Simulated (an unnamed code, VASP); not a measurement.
Ir in VASP and in the unnamed code

The input INCAR:

```
SYSTEM = Ir
  ALGO = Normal
  EDIFF = 1E-6
  ENCUT = 560
  GGA = PE
  GGA_COMPAT = .FALSE.
  ISIF = 2
  ISMEAR = -1
  LASPH = .TRUE.
  LCHARG = .FALSE.
  LMAXMIX = 4
  LNONCOLLINEAR = .TRUE.
  LORBIT = 11
  LORBMOM = .TRUE.
  LREAL = .FALSE.
  LSORBIT = .TRUE.
  LWAVE = .FALSE.
  MAGMOM = 0 0 0 0 0 0
  NBANDS = 46
  NELM = 200
  PREC = Accurate
  SIGMA = 0.05
```

File KPOINTS:

```
k-points
0
G
  8 8 5
  0 0 0
```

POSCAR

```
Ir
1.0
    2.7513778946      0.0000000000      0.0000000000
   -1.3756889473      2.3827631521      0.0000000000
    0.0000000000      0.0000000000      4.4622900000
Ir
2
Direct
    0.3333333333      0.6666666667      0.2500000000
    0.6666666667      0.3333333333      0.7500000000
```

Contents of input.yaml:

```yaml
crystal:
  lattice:
    - [2.7513778946, 0.0, 0.0]
    - [-1.3756889473, 2.3827631521, 0.0]
    - [0.0, 0.0, 4.46229]
  atoms:
    - { symbol: Ir, position: [0.3333333333, 0.6666666667, 0.25] }
    - { symbol: Ir, position: [0.6666666667, 0.3333333333, 0.75] }
hamiltonian:
  xc: pbe
  pseudopotentials: { kind: paw_fr }
magnetization:
  noncollinear: true
  spin_orbit: true
kpoints:
  mp_grid: { grid: [8, 8, 5] }
  band_path:
    path:
      - [[0.0, 0.0, 0.0], [0.5, 0.0, 0.0], [0.3333333333, 0.3333333333, 0.0], [0.0, 0.0, 0.0], [0.0, 0.0, 0.5], [0.5, 0.0, 0.5], [0.3333333333, 0.3333333333, 0.5], [0.0, 0.0, 0.5]]
      - [[0.5, 0.0, 0.5], [0.5, 0.0, 0.0]]
      - [[0.3333333333, 0.3333333333, 0.0], [0.3333333333, 0.3333333333, 0.5]]
    npoints: 14
scf:
  occupations: { method: fermi_dirac, width: 0.05 }
  n_extra_bands: 6
output:
  forces: true
  stress: true
  eigenvalues: true
  fatbands: false
  write_density: true
  write_potential: true
  elf: true
  volumetric_format: npy
```

Alike in both runs: functional PBE; k mesh 8 × 8 × 5; occupations fermi-dirac, width 0.05 eV; non-collinear spin, spin-orbit coupling.

|  | VASP | unnamed code |
| --- | --- | --- |
| version | VASP 6.6.1 | unnamed code |
| potentials or method | VASP PAW PBE potentials, release 64 (Ir_sv_GW) | unnamed-code PAW |
| plane-wave cutoff (eV) | 560 | 420 |
| valence electrons in the cell | 34 | 34 |
| task | single point | band structure |

|  | VASP | unnamed code | unnamed code less VASP |
| --- | --- | --- | --- |
| pressure (GPa) | -0.4 | 0.0 | +0.47 |
| traceless stress, the component that is largest in VASP (GPa) | 0.07 | -0.10 | -0.169 |

The functional is the same, so the differences come from potentials, cutoffs and numerics.

How long it took:

- unnamed code: 9 s of wall time on 2 threads of an Arm Neoverse V2, started by `dft run input.yaml --threads 2 --pin off --max-ram 5632MiB --backend cpu --events-out ev --progress --plain --runs-dir out`.

Each time is that of a single run on a shared host, so it is rough. A time includes anything else that the run computed. The unnamed code was a development build.
